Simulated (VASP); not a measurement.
Crystal: Ca2S3.

```
Ca S
1.0
     4.42707    0.00000    0.00000
    -2.21353    3.83395    0.00000
     0.00000    0.00000    6.88780
Ca S
2 3
Cartesian
  0.0000 2.5560 1.6875
  2.2135 1.2780 5.2003
  0.0000 0.0000 0.0000
  0.0000 2.5560 4.4426
  2.2135 1.2780 2.4452
```

```yaml
Program: VASP 6.6.1
Task: relaxation of cell and atoms
Functional: PBE
Potentials_or_basis: VASP PAW PBE potentials, release 64 (Ca_sv, S)
Cutoff: 600 eV
k_mesh: 6 × 6 × 4
Occupations: gaussian, width 0.1 eV
Spin: no spin polarisation
```

At the start: pressure 3.6 GPa; volume 23.38 Å³/atom.

How do energy, volume and symmetry change on relaxing?

Over 34 steps the energy falls by 77.5 meV/atom and the volume is 23.92 Å³/atom (+2.3 %); space group P-3m1 (No. 164, to 0.1 Å) before and after.

Step by step:
| step | energy change (eV) | largest force (eV/Å) | pressure (GPa) | volume (Å³) |
| --- | --- | --- | --- | --- |
| 1 | 0.0000 | 0.9337 | 3.59 | 116.91 |
| 2 | -0.1473 | 0.4307 | -0.65 | 126.00 |
| 3 | -0.1475 | 0.4166 | -0.77 | 126.30 |
| 4 | -0.1772 | 0.3432 | -0.59 | 125.15 |
| 5 | -0.2262 | 0.1171 | 0.17 | 121.74 |
| 6 | -0.2288 | 0.0483 | 0.45 | 120.73 |
| 7 | -0.2354 | 0.0612 | -0.33 | 122.15 |
| 8 | -0.2354 | 0.0600 | -0.32 | 122.13 |
| 9 | -0.2414 | 0.0690 | -0.18 | 121.30 |
| 10 | -0.2479 | 0.1302 | 0.14 | 119.79 |
| 11 | -0.2379 | 0.3500 | 1.05 | 116.61 |
| 12 | -0.2487 | 0.1714 | 0.30 | 119.13 |
| 13 | -0.2530 | 0.1993 | 0.18 | 119.24 |
| 14 | -0.2636 | 0.2960 | -0.13 | 119.46 |
| 15 | -0.2740 | 0.5555 | -0.35 | 119.48 |
| 16 | -0.2757 | 0.5627 | -0.36 | 119.48 |
| 17 | -0.2803 | 0.5843 | -0.36 | 119.48 |
| 18 | -0.2863 | 0.6203 | -0.32 | 119.44 |
| 19 | -0.2663 | 0.6236 | 0.09 | 119.22 |
| 20 | -0.2847 | 0.6346 | -0.29 | 119.43 |
| 21 | -0.2928 | 0.6028 | -0.26 | 119.35 |
| 22 | -0.3135 | 0.5036 | -0.17 | 119.10 |
| 23 | -0.3357 | 0.2788 | 0.13 | 118.59 |
| 24 | -0.3365 | 0.2076 | 0.25 | 118.45 |
| 25 | -0.3466 | 0.1853 | 0.12 | 118.68 |
| 26 | -0.3654 | 0.1808 | -0.22 | 119.37 |
| 27 | -0.3614 | 0.1652 | -0.63 | 120.66 |
| 28 | -0.3698 | 0.1762 | -0.46 | 119.94 |
| 29 | -0.3740 | 0.1469 | -0.12 | 119.17 |
| 30 | -0.3761 | 0.1064 | 0.34 | 118.12 |
| 31 | -0.3798 | 0.0627 | 0.23 | 118.42 |
| 32 | -0.3834 | 0.1159 | -0.01 | 119.11 |
| 33 | -0.3853 | 0.0861 | -0.05 | 119.24 |
| 34 | -0.3875 | 0.0050 | -0.11 | 119.58 |

Final structure:
```xyz
5
Lattice="4.9059 0.0000 0.0000 -2.4529 4.2486 0.0000 0.0000 0.0000 5.7373" Properties=species:S:1:pos:R:3 pbc="T T T"
Ca    0.0000    2.8324    1.2765
Ca    2.4529    1.4162    4.4608
S    -2.4529    4.2486    0.0000
S     0.0000    2.8324    4.0964
S     2.4529    1.4162    1.6409
```

Caveat: a cell axis changed by over 15 % at a fixed basis, so the end point is rough.

Run time: the PBE cell relaxation behind this (5 atoms in its input) took 24 min (wall time) on one MPI rank of virtual AMD Turin. Command: `mpirun -np 1 vasp_std > vasp.out`. The host was shared with other jobs.
